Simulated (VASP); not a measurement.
Wanted: the native input for a VASP 6.6.1 run.

```yaml
Task: single point
Functional: r2SCAN
Potentials_or_basis: VASP PAW PBE potentials, release 64 (Sn_d, Te)
Cutoff: 550 eV
k_mesh: 8 × 8 × 8
Occupations: fermi-dirac, width 0.02 eV
Spin: no spin polarisation
Dipole_correction: no
Further_INCAR_settings: ALGO = Normal; EDIFF = 1e-06; NBANDS = 17
```

SnTe:

```
CELL_PARAMETERS angstrom
0.08889 3.21444 3.21444
3.21444 0.08889 3.21444
3.21444 3.21444 0.08889
ATOMIC_POSITIONS crystal
Sn 0.00000 0.00000 0.00000
Te 0.50000 0.50000 0.50000
```

This cell differs from its parent crystal: epitaxial 111 strain -2.0%.

The input as run:

POSCAR

```
SnTe
1.0
    0.0888931017      3.2144368402      3.2144368402
    3.2144368402      0.0888931017      3.2144368402
    3.2144368402      3.2144368402      0.0888931017
Sn Te
1 1
Direct
    0.0000000000      0.0000000000      0.0000000000
    0.5000000000      0.5000000000      0.5000000000
```

INCAR.step1

```
SYSTEM = SnTe
ALGO = Normal
EDIFF = 1E-5
ENCUT = 550
GGA = PE
GGA_COMPAT = .False.
ISMEAR = -1
LASPH = .True.
LCHARG = .False.
LREAL = .False.
LWAVE = .True.
NBANDS = 17
NELM = 120
PREC = Accurate
SIGMA = 0.02
```

INCAR.step2

```
SYSTEM = SnTe
ALGO = Normal
EDIFF = 1E-6
ENCUT = 550
GGA_COMPAT = .False.
ISIF = 2
ISMEAR = -1
ISTART = 1
LASPH = .True.
LCHARG = .False.
LMIXTAU = .True.
LREAL = .False.
LWAVE = .False.
METAGGA = R2SCAN
NBANDS = 17
NELM = 120
PREC = Accurate
SIGMA = 0.02
```

KPOINTS

```
k-points
0
Gamma
  8 8 8
  0 0 0
```

Potentials or basis: VASP PAW PBE potentials, release 64 (Sn_d, Te).

Launch:

```sh
$ cat potpaw_PBE.64/Sn_d/POTCAR potpaw_PBE.64/Te/POTCAR > POTCAR
$ cp INCAR.step1 INCAR
$ mpirun -np 1 vasp_std > vasp.out
$ cp INCAR.step2 INCAR
$ mpirun -np 1 vasp_std > vasp.out
```

It gave:

| Item | Value |
| --- | --- |
| Pressure | 0.7 GPa |
| Band gap on the k mesh | zero (bands 10 and 11 overlap by 0.33 eV) |

Caveat: the cell differs from its parent crystal (epitaxial 111 strain -2.0%); semilocal functionals underestimate gaps, and a narrow one can read as zero; the PAW data sets were made with another functional, which shifts forces and pressure a little; spin-orbit coupling is left out, which moves the levels of the heavy elements.

It took 5.7 min on 1 thread of Intel Xeon 8481C, with other jobs on the host, peak memory 0.27 GiB.
